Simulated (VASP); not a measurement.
Here is a VASP 6.6.1 calculation.

File INCAR:

```
ALGO = Normal ; EDIFF = 1E-6
ENCUT = 520 ; GGA = PE
ISIF = 2 ; ISMEAR = 0
LASPH = T ; LCHARG = T
LELF = T ; LREAL = F
LVHAR = T ; LWAVE = F
NBANDS = 32 ; NELM = 80
PREC = Accurate ; SIGMA = 0.15
```

The input KPOINTS:

```
k-points
0
Gamma
  16 16 16
```

The input POSCAR:

```
VN2
1.0
   -2.2610164389      2.2610164389      2.4842410755
    2.2610164389     -2.2610164389      2.4842410755
    2.2610164389      2.2610164389     -2.4842410755
V N
2 4
Direct
    0.2500000000      0.2500000000      0.0000000000
    0.7500000000      0.7500000000      0.0000000000
    0.1135731475      0.6135731475      0.7271462950
    0.6135731475      0.8864268525      0.5000000000
    0.8864268525      0.3864268525      0.2728537050
    0.3864268525      0.1135731475      0.5000000000
```

Potentials or basis: VASP PAW PBE potentials, release 64 (V_sv, N).

Run with:

```bash
$ cat potpaw_PBE.64/V_sv/POTCAR potpaw_PBE.64/N/POTCAR > POTCAR
$ mpirun -np 1 vasp_std > vasp.out
```

Estimate the pressure.

-26.6 GPa.

What does it give for the largest force?

0.702 eV/Å.

Estimate the band gap on the k mesh.

zero (bands 23 and 24 overlap by 0.43 eV).

Stress tensor (GPa, compression positive):
```
-36.19   0.00   0.00
  0.00 -36.19   0.00
  0.00   0.00  -7.51
```

Caveat: the cell differs from its parent crystal (strain +0.050 along x and y, +0.000 along z); the stress differs along the axes, from -36 to -8 GPa; the run has no spin polarisation.

Cost: the PBE single point behind this (6 atoms in its input) took 4.2 min (wall time) on one MPI rank of Intel Xeon 6975P-C (Granite Rapids). The host was shared, so the time is rough.
